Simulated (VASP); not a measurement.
# BN (F-43m) in VASP: further runs

Runs on BN. Level: PBE. Tasks: single point.

Everything below comes from runs of VASP 6.6.1. Logs are shortened: lines on timing, memory, paths and dates and some standing lists are left out, and cuts for length are marked.

## Step 1: The cell of the first run

It takes space group F-43m (No. 216, cubic). The conventional cell has a = 3.661 Å, b = 3.661 Å, c = 3.661 Å, α = 90.00°, β = 90.00°, γ = 90.00°. Within 2.1 Å of B (site symmetry -43m) lie 4 N at 1.59 Å. N (site symmetry -43m) has 4 B at 1.59 Å within 2.1 Å.

## Step 2: Single point, PBE (6.13 Å³/atom)

Contents of INCAR:

```
PREC = Accurate
ENCUT = 600
EDIFF = 1E-6
ISMEAR = 0
SIGMA = 0.02
LREAL = F
LASPH = T
NELM = 120
ALGO = Normal
ISIF = 2
LWAVE = F
LCHARG = T
GGA = PE
LELF = T
LVHAR = T
NBANDS = 11
GGA_COMPAT = F
```

Contents of KPOINTS:

```
Automatic mesh
0
Gamma
  12 12 12
```

Contents of POSCAR:

```
BN
1.0
    0.0000000000      1.8302716274      1.8302716274
    1.8302716274      0.0000000000      1.8302716274
    1.8302716274      1.8302716274      0.0000000000
B N
1 1
Direct
    0.0000000000      0.0000000000      0.0000000000
    0.2500000000      0.2500000000      0.2500000000
```

Potentials or basis: VASP PAW PBE potentials, release 64 (B, N).

On the command line:

```
$ cat potpaw_PBE.64/B/POTCAR potpaw_PBE.64/N/POTCAR > POTCAR
$ mpirun -np 1 vasp_std > vasp.out
```

OUTCAR:

```text
PREC = Accurate
   ENCUT = 600
   EDIFF = 1E-6
   ISMEAR = 0
   LREAL = F
   LASPH = T
   NELM = 120
   ISIF = 2
   GGA = PE

 ion  position               nearest neighbor table
   1  0.000  0.000  0.000-   2 1.59   2 1.59   2 1.59   2 1.59
   2  0.250  0.250  0.250-   1 1.59   1 1.59   1 1.59   1 1.59

  LATTYP: Found a face centered cubic cell.
 ALAT       =     3.6605432548

  Lattice vectors:

 A1 = (   0.0000000000,   1.8302716274,   1.8302716274)
 A2 = (   1.8302716274,   0.0000000000,   1.8302716274)
 A3 = (   1.8302716274,   1.8302716274,   0.0000000000)

Analysis of symmetry for initial positions (statically):
=====================================================================
 Subroutine PRICEL returns:
 Original cell was already a primitive cell.

 Routine SETGRP: Setting up the symmetry group for a
 face centered cubic supercell.

 Subroutine GETGRP returns: Found 24 space group operations
 (whereof 24 operations were pure point group operations)
 out of a pool of 48 trial point group operations.

The static configuration has the point symmetry T_d .

Analysis of symmetry for dynamics (positions and initial velocities):
=====================================================================
 Subroutine PRICEL returns:
 Original cell was already a primitive cell.

 Routine SETGRP: Setting up the symmetry group for a
 face centered cubic supercell.

 Subroutine GETGRP returns: Found 24 space group operations
 (whereof 24 operations were pure point group operations)
 out of a pool of 48 trial point group operations.

The dynamic configuration has the point symmetry T_d .

 Subroutine INISYM returns: Found 24 space group operations
 (whereof 24 operations are pure point group operations),
 and found     1 'primitive' translations

----------------------------------------------------------------------------------------

                                     Primitive cell

  volume of cell :      12.2624

  direct lattice vectors                    reciprocal lattice vectors
     0.000000000  1.830271627  1.830271627    -0.273183495  0.273183495  0.273183495
     1.830271627  0.000000000  1.830271627     0.273183495 -0.273183495  0.273183495
     1.830271627  1.830271627  0.000000000     0.273183495  0.273183495 -0.273183495

  length of vectors
     2.588394958  2.588394958  2.588394958     0.473167693  0.473167693  0.473167693

  position of ions in fractional coordinates (direct lattice)
     0.000000000  0.000000000  0.000000000
     0.250000000  0.250000000  0.250000000

  ion indices of the primitive-cell ions
   primitive index   ion index
                 1           1
                 2           2

----------------------------------------------------------------------------------------

 KPOINTS: Automatic mesh

Automatic generation of k-mesh.
 Grid dimensions read from file:
 generate k-points for:   12   12   12

 Generating k-lattice:

  Cartesian coordinates                     Fractional coordinates (reciprocal lattice)
    -0.022765291  0.022765291  0.022765291     0.083333333  0.000000000  0.000000000
     0.022765291 -0.022765291  0.022765291     0.000000000  0.083333333  0.000000000
     0.022765291  0.022765291 -0.022765291     0.000000000  0.000000000  0.083333333

  Length of vectors
     0.039430641  0.039430641  0.039430641

  Shift w.r.t. Gamma in fractional coordinates (k-lattice)
     0.000000000  0.000000000  0.000000000

 Subroutine IBZKPT returns following result:
 ===========================================

 Found     72 irreducible k-points:

 Following reciprocal coordinates:
            Coordinates               Weight
  0.000000  0.000000  0.000000      1.000000
  0.083333  0.000000  0.000000      8.000000
  0.166667  0.000000  0.000000      8.000000
  0.250000  0.000000  0.000000      8.000000
  0.333333  0.000000  0.000000      8.000000
  0.416667  0.000000  0.000000      8.000000
[... 16 lines left out ...]
  0.500000  0.166667  0.000000     24.000000
 -0.416667  0.166667  0.000000     24.000000
 [... further k-points ...]
   k-points           NKPTS =     72   k-points in BZ     NKDIM =     72   number of bands    NBANDS=     11
   number of dos      NEDOS =    301   number of ions     NIONS =      2
   total plane-waves  NPLWV =  13824
   dimension x,y,z NGX =    24 NGY =   24 NGZ =   24
   dimension x,y,z NGXF=    48 NGYF=   48 NGZF=   48
   ions per type =               1   1
   NGX,Y,Z   is equivalent  to a cutoff of  15.41, 15.41, 15.41 a.u.
   NGXF,Y,Z  is equivalent  to a cutoff of  30.83, 30.83, 30.83 a.u.
 SYSTEM =  unknown system
   PREC   = accura    normal or accurate (medium, high low for compatibility)
   ISTART =      0    job   : 0-new  1-cont  2-samecut
   ICHARG =      2    charge: 1-file 2-atom 10-const
   ISPIN  =      1    spin polarized calculation?
   LNONCOLLINEAR =      F non collinear calculations
   LSORBIT =      F    spin-orbit coupling
   LASPH  =      T    aspherical Exc in radial PAW
   ENCUT  =  600.0 eV  44.10 Ry    6.64 a.u.   5.17  5.17  5.17*2*pi/ulx,y,z
   NELM   =    120;   NELMIN=  2; NELMDL= -5     # of ELM steps
   EDIFF  = 0.1E-05   stopping-criterion for ELM
   LREAL  =      F    real-space projection
   EDIFFG = 0.1E-04   stopping-criterion for IOM
   NSW    =      0    number of steps for IOM
   IBRION =     -1    ionic relax: 0-MD 1-quasi-New 2-CG
   NFREE  =      0    steps in history (QN), initial steepest desc. (CG)
   ISIF   =      2    stress and relaxation
   ISYM   =      2    0-nonsym 1-usesym 2-fastsym
   POTIM  = 0.5000    time-step for ionic-motion
   TEBEG  =    0.0;   TEEND  =   0.0 temperature during run
   PSTRESS=    0.0 pullay stress
   NELECT =       8.0000    total number of electrons
   NUPDOWN=      -1.0000    fix difference up-down
   EMIN   =  10.00;   EMAX   =-10.00  energy-range for DOS
   EFERMI =   0.00;   METHOD = LEGACY
   ISMEAR =     0;   SIGMA  =   0.02  broadening in eV -4-tet -1-fermi 0-gaus
   EFERMI_NEDOS =   21; number of points for ismear=-14 and -15
   IALGO  =     38    algorithm
   IMIX   =      4    mixing-type and parameters
     AMIX     =   0.40;   BMIX     =  1.00
     AMIX_MAG =   1.60;   BMIX_MAG =  1.00
  volume/ion in A,a.u.               =       6.13        41.38
  Fermi-wavevector in a.u.,A,eV,Ry     =   1.419861  2.683149 27.429432  2.016006
  Thomas-Fermi vector in A             =   2.540837
   LORBIT       =      0    0 simple, 1 ext, 2 COOP (PROOUT), +10 PAW based schemes
   GGA     = PE    functional components
   LHFCALC =     F    Hartree Fock is set to
   AEXX    =    0.0000 exact exchange contribution
   IVDW    =     0    specifies the selected vdW correction
   LEPSILON=     F    determine dielectric tensor
   LRPA    =     F    only Hartree local field effects (RPA)
 non-spin polarized calculation
 Gauss-broadening in eV      SIGMA  =   0.02
  energy-cutoff  :      600.00
  volume of cell :       12.26
 maximum number of plane-waves:       424
 NGX is ok and might be reduce to    24

 number of electron       8.0000000 magnetization

 Free energy of the ion-electron system (eV)
  ---------------------------------------------------
  ext. energy  EPLUGINS =         0.00000000
  ---------------------------------------------------
  free energy    TOTEN  =       -17.44362696 eV

  energy without entropy =      -17.44362696  energy(sigma->0) =      -17.44362696

 E-fermi :   7.0485     XC(G=0): -12.6376

 val. band max:        6.9470992184   @ k =   0.0000   0.0000   0.0000
 cond. band min:      11.3653954793   @ k =   0.5000   0.5000   0.0000
 fundamental gap:      4.4182962609
 Fermi energy:         7.0484705691

 k-point     1 :       0.0000    0.0000    0.0000
  band No.  band energies     occupation
      1     -12.8631      2.00000
      2       6.9471      2.00000
      3       6.9471      2.00000
      4       6.9471      2.00000
      5      15.5881      0.00000
      6      15.5881      0.00000
      7      15.5881      0.00000
      8      16.6927      0.00000
      9      31.0007      0.00000
     10      34.2601      0.00000
     11      34.2601      0.00000

 k-point     2 :       0.0833    0.0000    0.0000
  band No.  band energies     occupation
      1     -12.6992      2.00000
      2       6.0565      2.00000
      3       6.7738      2.00000
      4       6.7738      2.00000
      5      15.7366      0.00000
      6      15.8509      0.00000
      7      15.8509      0.00000
      8      17.2946      0.00000
      9      30.8733      0.00000
     10      32.1164      0.00000
     11      32.1164      0.00000

 k-point     3 :       0.1667    0.0000    0.0000
  band No.  band energies     occupation
      1     -12.2142      2.00000
      2       4.0111      2.00000
      3       6.3511      2.00000
      4       6.3511      2.00000
      5      15.9630      0.00000
      6      16.4640      0.00000
      7      16.4640      0.00000
      8      18.6643      0.00000
      9      30.4431      0.00000
     10      30.6020      0.00000
     11      30.6020      0.00000

 k-point     4 :       0.2500    0.0000    0.0000
  band No.  band energies     occupation
      1     -11.4322      2.00000
      2       1.6144      2.00000
      3       5.8618      2.00000
      4       5.8618      2.00000
      5      16.2005      0.00000
      6      17.0569      0.00000
      7      17.0569      0.00000
      8      20.0281      0.00000
      9      29.9254      0.00000
     10      30.1947      0.00000
     11      30.1947      0.00000

 k-point     5 :       0.3333    0.0000    0.0000
  band No.  band energies     occupation
      1     -10.4182      2.00000
      2      -0.7005      2.00000
      3       5.4434      2.00000
      4       5.4434      2.00000
      5      16.4135      0.00000
      6      17.3732      0.00000
      7      17.3732      0.00000
      8      21.0378      0.00000
      9      29.6743      0.00000
     10      30.9343      0.00000
     11      30.9343      0.00000
[... 211 lines left out ...]
 k-point    21 :       0.3333    0.1667    0.0000
  band No.  band energies     occupation
      1     -10.5781      2.00000
      2       1.0203      2.00000
      3       4.2835      2.00000
      4       4.5288      2.00000
      5      14.8582      0.00000
      6      18.7653      0.00000
      7      19.4148      0.00000
      8      19.4501      0.00000
      9      26.0092      0.00000
     10      32.6835      0.00000
     11      34.5809      0.00000

 k-point    22 :       0.4167    0.1667    0.0000
  band No.  band energies     occupation
      1      -9.5579      2.00000
      2      -0.9965      2.00000
      3       3.9007      2.00000
      4       4.1047      2.00000
      5      15.2642      0.00000
      6      18.9192      0.00000
      7      19.5120      0.00000
      8      20.3330      0.00000
      9      26.8888      0.00000
     10      32.4667      0.00000
     11      34.7985      0.00000

 k-point    23 :       0.5000    0.1667    0.0000
  band No.  band energies     occupation
      1      -8.6444      2.00000
      2      -2.4809      2.00000
      3       3.3348      2.00000
      4       4.1733      2.00000
      5      15.6216      0.00000
      6      18.8410      0.00000
      7      19.2879      0.00000
      8      21.5767      0.00000
      9      27.2602      0.00000
     10      32.6211      0.00000
     11      34.0041      0.00000

 k-point    24 :      -0.4167    0.1667    0.0000
  band No.  band energies     occupation
      1      -8.4724      2.00000
      2      -2.7333      2.00000
      3       2.9479      2.00000
      4       4.4756      2.00000
      5      16.0646      0.00000
      6      18.6926      0.00000
      7      18.9080      0.00000
      8      22.1522      0.00000
      9      27.5438      0.00000
     10      31.8373      0.00000
     11      32.8846      0.00000

 [... further k-points ...]

------------------------ aborting loop because EDIFF is reached ----------------------------------------

  FORCE on cell =-STRESS in cart. coord.  units (eV):
  Direction    XX          YY          ZZ          XY          YZ          ZX
  --------------------------------------------------------------------------------------
  -------------------------------------------------------------------------------------
  Total       -0.8032412     -0.8032412     -0.8032412      0.0000000      0.0000000     -0.0000000
  in kB     -104.9493862   -104.9493862   -104.9493862      0.0000000      0.0000000     -0.0000000
  external PRESSURE =    -104.9493862 kB  Pullay stress =       0.0000000 kB

 VOLUME and BASIS-vectors are now :
 -----------------------------------------------------------------------------
  energy-cutoff  :      600.00
  volume of cell :       12.26
      direct lattice vectors                 reciprocal lattice vectors
     0.000000000  1.830271627  1.830271627    -0.273183495  0.273183495  0.273183495
     1.830271627  0.000000000  1.830271627     0.273183495 -0.273183495  0.273183495
     1.830271627  1.830271627  0.000000000     0.273183495  0.273183495 -0.273183495

 POSITION                                       TOTAL-FORCE (eV/Angst)
 -----------------------------------------------------------------------------------
      0.00000      0.00000      0.00000        -0.000000     -0.000000     -0.000000
      0.91514      0.91514      0.91514         0.000000      0.000000      0.000000
 -----------------------------------------------------------------------------------
    total drift:                                0.000000      0.000000      0.000000

  FREE ENERGIE OF THE ION-ELECTRON SYSTEM (eV)
  ---------------------------------------------------
  free  energy   TOTEN  =       -17.4436269627 eV

  energy  without entropy=      -17.4436269627  energy(sigma->0) =      -17.44362696
```

Run time: 10 s. Hardware: 1 thread of Intel Xeon 8481C, shared host; peak memory 0.14 GiB.

Results:

```yaml
Free_energy: -17.4436 eV
Pressure: -10.5 GPa
Band_gap_on_the_k_mesh: 4.42 eV (least direct gap 8.64 eV)
```

Levels at points of the mesh, in eV from the valence-band top:
```tsv
k point	band 2	band 3	band 4	band 5	band 6	band 7
(0.00, 0.00, 0.00)	0.00	0.00	0.00	8.64	8.64	8.64
(0.50, 0.00, 0.00)	-10.35	-1.87	-1.87	9.66	10.50	10.50
(0.50, 0.50, 0.00)	-8.68	-4.72	-4.72	4.42	9.02	17.35
```

Caveat: the cell stands under tension.

## Step 3: Single point, PBE (5.83 Å³/atom)

This run uses another cell than the first one, of 5.83 Å³/atom.

Contents of INCAR:

```
PREC = Accurate
ENCUT = 600
EDIFF = 1E-6
ISMEAR = 0
SIGMA = 0.01
LREAL = F
LASPH = T
NELM = 120
ALGO = Normal
ISIF = 2
LWAVE = F
LCHARG = F
GGA = PE
NBANDS = 11
GGA_COMPAT = F
```

Contents of KPOINTS:

```
regular mesh
0
Gamma
  12 12 12
```

Contents of POSCAR:

```
BN
1.0
    0.0000000000      1.8001629998      1.8001629998
    1.8001629998      0.0000000000      1.8001629998
    1.8001629998      1.8001629998      0.0000000000
B N
1 1
Direct
    0.0000000000      0.0000000000      0.0000000000
    0.2500000000      0.2500000000      0.2500000000
```

Potentials or basis: VASP PAW PBE potentials, release 64 (B, N).

On the command line:

```
$ cat potpaw_PBE.64/B/POTCAR potpaw_PBE.64/N/POTCAR > POTCAR
$ mpirun -np 1 vasp_std > vasp.out
```

It took 10 s on 1 thread of Intel Xeon 8481C, shared host; peak memory 0.13 GiB.

Results (log left out):

* Free energy: -17.4482 eV
* Pressure: 7.8 GPa
* Band gap on the k mesh: 4.47 eV (least direct gap 8.88 eV)

Levels at points of the mesh, in eV from the valence-band top:
```csv
k point,band 1,band 2,band 3,band 4,band 5,band 6,band 7,band 8,band 9
"(0.00, 0.00, 0.00)",-20.37,0.00,0.00,0.00,8.88,8.88,8.88,10.55,24.98
"(0.50, 0.00, 0.00)",-16.10,-10.80,-1.96,-1.96,10.31,10.77,10.77,15.38,23.63
"(0.50, 0.50, 0.00)",-14.71,-9.00,-4.96,-4.96,4.47,9.30,18.11,18.11,20.99
```

Caveat: the cell stands under pressure.

(Part 1 of 2 ends here.)
